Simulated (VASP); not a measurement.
# I (P4_2/mnm) in VASP: single point with PBEsol

Aim: the single point of I with PBEsol.

All numbers are computed with VASP 6.6.1; they aren't measurements. Logs are shortened: lines on timing, memory, paths and dates and some standing lists are left out, and cuts for length are marked.

## (1) The cell of the first run

Symmetry: P4_2/mnm, No. 136, tetragonal system. Conventional cell: a = 7.584 Å, b = 7.584 Å, c = 4.619 Å, α = 90.00°, β = 90.00°, γ = 90.00°. I (site symmetry m2m) has 13 I at 4.38 to 5.45 Å within 5.7 Å.

## (2) Single point, PBEsol

File INCAR:

```
SYSTEM = I
ALGO     = Normal         ! electronic algorithm
EDIFF    = 1E-6           ! SCF threshold, eV
ENCUT    = 500            ! plane-wave cutoff, eV
GGA      = PS             ! functional
GGA_COMPAT= .FALSE.      
ISIF     = 2              ! what is computed and relaxed
ISMEAR   = 1              ! smearing method
LASPH    = .TRUE.         ! aspherical terms in the spheres
LCHARG   = .FALSE.        ! write CHGCAR
LREAL    = .FALSE.        ! projectors in reciprocal space
LWAVE    = .FALSE.        ! write WAVECAR
NBANDS   = 22             ! bands
NELM     = 120            ! most SCF steps
PREC     = Accurate       ! precision mode
SIGMA    = 0.1            ! smearing width, eV
```

File KPOINTS:

```
k-points
0
G
  4 4 4
  0 0 0
```

File POSCAR:

```
I
1.0
    7.5838790000      0.0000000000      0.0000000000
    0.0000000000      7.5838790000      0.0000000000
    0.0000000000      0.0000000000      4.6194580000
I
4
Direct
    0.2959750000      0.2959750000      0.0000000000
    0.7040250000      0.7040250000      0.0000000000
    0.7959750000      0.2040250000      0.5000000000
    0.2040250000      0.7959750000      0.5000000000
```

Potentials or basis: VASP PAW PBE potentials, release 64 (I).

Command:

```bash
$ cat potpaw_PBE.64/I/POTCAR > POTCAR
$ mpirun -np 1 vasp_std > vasp.out
```

OUTCAR:

```text
SYSTEM = I
   EDIFF = 1E-6
   ENCUT = 500
   GGA = PS
   ISIF = 2
   ISMEAR = 1
   LASPH = .TRUE.
   LREAL = .FALSE.
   NELM = 120
   PREC = Accurate

 ion  position               nearest neighbor table
   1  0.296  0.296  0.000-
   2  0.704  0.704  0.000-
   3  0.796  0.204  0.500-
   4  0.204  0.796  0.500-

  LATTYP: Found a simple tetragonal cell.
 ALAT       =     7.5838790000
 C/A-ratio  =     0.6091154672

  Lattice vectors:

 A1 = (   7.5838790000,   0.0000000000,   0.0000000000)
 A2 = (   0.0000000000,   7.5838790000,   0.0000000000)
 A3 = (   0.0000000000,   0.0000000000,   4.6194580000)

Analysis of symmetry for initial positions (statically):
=====================================================================
 Subroutine PRICEL returns:
 Original cell was already a primitive cell.

 Routine SETGRP: Setting up the symmetry group for a
 simple tetragonal supercell.

 Subroutine GETGRP returns: Found 16 space group operations
 (whereof  8 operations were pure point group operations)
 out of a pool of 16 trial point group operations.

The static configuration has the point symmetry D_2h.
 The point group associated with its full space group is D_4h.

Analysis of symmetry for dynamics (positions and initial velocities):
=====================================================================
 Subroutine PRICEL returns:
 Original cell was already a primitive cell.

 Routine SETGRP: Setting up the symmetry group for a
 simple tetragonal supercell.

 Subroutine GETGRP returns: Found 16 space group operations
 (whereof  8 operations were pure point group operations)
 out of a pool of 16 trial point group operations.

The dynamic configuration has the point symmetry D_2h.
 The point group associated with its full space group is D_4h.

 Subroutine INISYM returns: Found 16 space group operations
 (whereof  8 operations are pure point group operations),
 and found     1 'primitive' translations

----------------------------------------------------------------------------------------

                                     Primitive cell

  volume of cell :     265.6891

  direct lattice vectors                    reciprocal lattice vectors
     7.583879000  0.000000000  0.000000000     0.131858644  0.000000000  0.000000000
     0.000000000  7.583879000  0.000000000     0.000000000  0.131858644  0.000000000
     0.000000000  0.000000000  4.619458000     0.000000000  0.000000000  0.216475613

  length of vectors
     7.583879000  7.583879000  4.619458000     0.131858644  0.131858644  0.216475613

  position of ions in fractional coordinates (direct lattice)
     0.295975000  0.295975000  0.000000000
     0.704025000  0.704025000  0.000000000
     0.795975000  0.204025000  0.500000000
     0.204025000  0.795975000  0.500000000

  ion indices of the primitive-cell ions
   primitive index   ion index
                 1           1
                 2           2
                 3           3
                 4           4

----------------------------------------------------------------------------------------

 KPOINTS: k-points

Automatic generation of k-mesh.
 Grid dimensions read from file:
 generate k-points for:    4    4    4

 Generating k-lattice:

  Cartesian coordinates                     Fractional coordinates (reciprocal lattice)
     0.032964661  0.000000000  0.000000000     0.250000000  0.000000000  0.000000000
     0.000000000  0.032964661  0.000000000     0.000000000  0.250000000  0.000000000
     0.000000000  0.000000000  0.054118903     0.000000000  0.000000000  0.250000000

  Length of vectors
     0.032964661  0.032964661  0.054118903

  Shift w.r.t. Gamma in fractional coordinates (k-lattice)
     0.000000000  0.000000000  0.000000000

 Subroutine IBZKPT returns following result:
 ===========================================

 Found     18 irreducible k-points:

 Following reciprocal coordinates:
            Coordinates               Weight
  0.000000  0.000000  0.000000      1.000000
  0.250000  0.000000  0.000000      4.000000
  0.500000  0.000000  0.000000      2.000000
  0.250000  0.250000  0.000000      4.000000
  0.500000  0.250000  0.000000      4.000000
  0.500000  0.500000  0.000000      1.000000
[... 10 lines left out ...]
  0.500000  0.250000  0.500000      4.000000
  0.500000  0.500000  0.500000      1.000000
   k-points           NKPTS =     18   k-points in BZ     NKDIM =     18   number of bands    NBANDS=     22
   number of dos      NEDOS =    301   number of ions     NIONS =      4
   total plane-waves  NPLWV = 112896
   dimension x,y,z NGX =    56 NGY =   56 NGZ =   36
   dimension x,y,z NGXF=   112 NGYF=  112 NGZF=   72
   ions per type =               4
   NGX,Y,Z   is equivalent  to a cutoff of  12.28, 12.28, 12.96 a.u.
   NGXF,Y,Z  is equivalent  to a cutoff of  24.55, 24.55, 25.91 a.u.
 SYSTEM =  I
   PREC   = accura    normal or accurate (medium, high low for compatibility)
   ISTART =      0    job   : 0-new  1-cont  2-samecut
   ICHARG =      2    charge: 1-file 2-atom 10-const
   ISPIN  =      1    spin polarized calculation?
   LNONCOLLINEAR =      F non collinear calculations
   LSORBIT =      F    spin-orbit coupling
   LASPH  =      T    aspherical Exc in radial PAW
   ENCUT  =  500.0 eV  36.75 Ry    6.06 a.u.  13.83 13.83  8.42*2*pi/ulx,y,z
   NELM   =    120;   NELMIN=  2; NELMDL= -5     # of ELM steps
   EDIFF  = 0.1E-05   stopping-criterion for ELM
   LREAL  =      F    real-space projection
   EDIFFG = 0.1E-04   stopping-criterion for IOM
   NSW    =      0    number of steps for IOM
   IBRION =     -1    ionic relax: 0-MD 1-quasi-New 2-CG
   NFREE  =      0    steps in history (QN), initial steepest desc. (CG)
   ISIF   =      2    stress and relaxation
   ISYM   =      2    0-nonsym 1-usesym 2-fastsym
   POTIM  = 0.5000    time-step for ionic-motion
   TEBEG  =    0.0;   TEEND  =   0.0 temperature during run
   PSTRESS=    0.0 pullay stress
   NELECT =      28.0000    total number of electrons
   NUPDOWN=      -1.0000    fix difference up-down
   EMIN   =  10.00;   EMAX   =-10.00  energy-range for DOS
   EFERMI =   0.00;   METHOD = LEGACY
   ISMEAR =     1;   SIGMA  =   0.10  broadening in eV -4-tet -1-fermi 0-gaus
   EFERMI_NEDOS =   21; number of points for ismear=-14 and -15
   IALGO  =     38    algorithm
   IMIX   =      4    mixing-type and parameters
     AMIX     =   0.40;   BMIX     =  1.00
     AMIX_MAG =   1.60;   BMIX_MAG =  1.00
  volume/ion in A,a.u.               =      66.42       448.24
  Fermi-wavevector in a.u.,A,eV,Ry     =   0.773279  1.461285  8.135746  0.597960
  Thomas-Fermi vector in A             =   1.875090
   LORBIT       =      0    0 simple, 1 ext, 2 COOP (PROOUT), +10 PAW based schemes
   GGA     = PS    functional components
   LHFCALC =     F    Hartree Fock is set to
   AEXX    =    0.0000 exact exchange contribution
   IVDW    =     0    specifies the selected vdW correction
   LEPSILON=     F    determine dielectric tensor
   LRPA    =     F    only Hartree local field effects (RPA)
 non-spin polarized calculation
 Methfessel and Paxton  Order N= 1 SIGMA  =   0.10
  energy-cutoff  :      500.00
  volume of cell :      265.69
 maximum number of plane-waves:      6784
 NGX is ok and might be reduce to    56

 number of electron      28.0000001 magnetization

 Free energy of the ion-electron system (eV)
  ---------------------------------------------------
  ext. energy  EPLUGINS =         0.00000000
  ---------------------------------------------------
  free energy    TOTEN  =        -2.51676653 eV

  energy without entropy =       -2.49770482  energy(sigma->0) =       -2.51041263

 E-fermi :  -1.4269     XC(G=0):  -6.5488

 val. band max:       -1.4273113955   @ k =   0.0000   0.0000   0.2500
 cond. band min:      -1.4240703633   @ k =   0.2500   0.2500   0.5000
 fundamental gap:      0.0032410322
 Fermi energy:        -1.4269280888

 k-point     1 :       0.0000    0.0000    0.0000
  band No.  band energies     occupation
      1     -12.5479      2.00000
      2     -12.3085      2.00000
      3     -12.3085      2.00000
      4     -12.2021      2.00000
      5      -3.0021      2.00000
      6      -2.7755      2.00000
[... 14 lines left out ...]
     21       5.3846      0.00000
     22       7.5356      0.00000

 k-point     2 :       0.2500    0.0000    0.0000
  band No.  band energies     occupation
      1     -12.5163      2.00000
      2     -12.3488      2.00000
      3     -12.2913      2.00000
      4     -12.2144      2.00000
      5      -2.9207      2.00000
      6      -2.6452      2.00000
[... 14 lines left out ...]
     21       6.0859      0.00000
     22       7.1324      0.00000

 k-point     3 :       0.5000    0.0000    0.0000
  band No.  band energies     occupation
      1     -12.4363      2.00000
      2     -12.4363      2.00000
      3     -12.2510      2.00000
      4     -12.2510      2.00000
      5      -2.7518      2.00000
      6      -2.7518      2.00000
[... 14 lines left out ...]
     21       6.4054      0.00000
     22       6.4054      0.00000

 k-point     4 :       0.2500    0.2500    0.0000
  band No.  band energies     occupation
      1     -12.4866      2.00000
      2     -12.3412      2.00000
      3     -12.3151      2.00000
      4     -12.2317      2.00000
      5      -2.8055      2.00000
      6      -2.6026      2.00000
[... 14 lines left out ...]
     21       6.3409      0.00000
     22       6.7766      0.00000

 k-point     5 :       0.5000    0.2500    0.0000
  band No.  band energies     occupation
      1     -12.4123      2.00000
      2     -12.4123      2.00000
      3     -12.2770      2.00000
      4     -12.2770      2.00000
      5      -2.6263      2.00000
      6      -2.6263      2.00000
[... 267 lines left out ...]
 k-point    16 :       0.2500    0.2500    0.5000
  band No.  band energies     occupation
      1     -12.3057      2.00000
      2     -12.3051      2.00000
      3     -12.2482      2.00000
      4     -12.2477      2.00000
      5      -2.8003      2.00000
      6      -2.6798      2.00000
[... 14 lines left out ...]
     21       6.2721      0.00000
     22       6.6349      0.00000

 k-point    17 :       0.5000    0.2500    0.5000
  band No.  band energies     occupation
      1     -12.3022      2.00000
      2     -12.3022      2.00000
      3     -12.2509      2.00000
      4     -12.2509      2.00000
      5      -2.8351      2.00000
      6      -2.8351      2.00000
[... 14 lines left out ...]
     21       6.5366      0.00000
     22       6.5366      0.00000

 k-point    18 :       0.5000    0.5000    0.5000
  band No.  band energies     occupation
      1     -12.2996      2.00000
      2     -12.2996      2.00000
      3     -12.2531      2.00000
      4     -12.2531      2.00000
      5      -2.9078      2.00000
      6      -2.9078      2.00000
[... 14 lines left out ...]
     21       6.4458      0.00000
     22       6.4458      0.00000

------------------------ aborting loop because EDIFF is reached ----------------------------------------

  FORCE on cell =-STRESS in cart. coord.  units (eV):
  Direction    XX          YY          ZZ          XY          YZ          ZX
  --------------------------------------------------------------------------------------
  -------------------------------------------------------------------------------------
  Total       -4.6390417     -4.6390417     -4.3824109      0.0000000      0.0000000      0.0000000
  in kB      -27.9746747    -27.9746747    -26.4271220      0.0000000      0.0000000      0.0000000
  external PRESSURE =     -27.4588238 kB  Pullay stress =       0.0000000 kB

 VOLUME and BASIS-vectors are now :
 -----------------------------------------------------------------------------
  energy-cutoff  :      500.00
  volume of cell :      265.69
      direct lattice vectors                 reciprocal lattice vectors
     7.583879000  0.000000000  0.000000000     0.131858644  0.000000000  0.000000000
     0.000000000  7.583879000  0.000000000     0.000000000  0.131858644  0.000000000
     0.000000000  0.000000000  4.619458000     0.000000000  0.000000000  0.216475613

 POSITION                                       TOTAL-FORCE (eV/Angst)
 -----------------------------------------------------------------------------------
      2.24464      2.24464      0.00000         0.076151      0.076151     -0.000000
      5.33924      5.33924      0.00000        -0.076151     -0.076151      0.000000
      6.03658      1.54730      2.30973         0.076151     -0.076151      0.000000
      1.54730      6.03658      2.30973        -0.076151      0.076151      0.000000
 -----------------------------------------------------------------------------------
    total drift:                               -0.000000     -0.000000      0.000000

  FREE ENERGIE OF THE ION-ELECTRON SYSTEM (eV)
  ---------------------------------------------------
  free  energy   TOTEN  =        -2.5167665335 eV

  energy  without entropy=       -2.4977048153  energy(sigma->0) =       -2.51041263
```

Run time: 2.3 min. Hardware: 1 thread of Intel Xeon 8481C, shared host; peak memory 0.34 GiB.

What came out:

* Free energy: -2.5168 eV
* Pressure: -2.7 GPa
* Largest force: 0.108 eV/Å
* Band gap on the k mesh: zero (bands 14 and 15 overlap by 0.45 eV)

Forces on the atoms (eV/Å):
```
I    0.076  0.076  0.000
I   -0.076 -0.076  0.000
I    0.076 -0.076  0.000
I   -0.076  0.076  0.000
```

Caveat: the PAW data sets were made with another functional, which shifts forces and pressure a little; spin-orbit coupling is left out, which moves the levels of the heavy elements; this functional lacks dispersion, which binds layers or chains, so the pressure and a relaxed spacing across them are unreliable.
